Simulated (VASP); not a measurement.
Here is a VASP 6.6.1 calculation.

File INCAR:

```
ALGO = Normal ; EDIFF = 1E-6
ENCUT = 600 ; GGA = PE
GGA_COMPAT = False ; ISIF = 2
ISMEAR = -1 ; ISPIN = 2
LASPH = True ; LCHARG = True
LELF = True ; LMAXMIX = 4
LORBIT = 11 ; LREAL = False
LVHAR = True ; LWAVE = False
MAGMOM = 4 4 ; NBANDS = 19
NELM = 200 ; PREC = Accurate
SIGMA = 0.15
```

Contents of KPOINTS:

```
k-points
0
Gamma
  3 3 3
```

Contents of POSCAR:

```
Fe
1.0
    2.7287460000     -0.0928720000      0.0480120000
   -0.0928720000      2.7788370000      0.0331530000
    0.0480120000      0.0331530000      2.8574760000
Fe
2
Direct
    0.0835850000      0.3200270000      0.4828480000
    0.5378650000      0.7312640000      0.8994630000
```

Potentials or basis: VASP PAW PBE potentials, release 64 (Fe).

The run is started by

```console
$ cat potpaw_PBE.64/Fe/POTCAR > POTCAR
$ mpirun -np 1 vasp_std > vasp.out
```

(1) What does it give for the site moments?

(2) Estimate the largest force.

## Answers

(1) Fe +1.73 μB.

(2) 3.349 eV/Å.

Caveat: the k points lie up to 0.77 Å⁻¹ apart; forces of over 1 eV/Å act on the atoms, so gaps and moduli don't describe the material at rest.

Time and hardware: the PBE single point behind this (2 atoms in its input) took 32 s (wall time) on one MPI rank of Intel Xeon 8259CL. The host was shared with other jobs, which can slow a run.
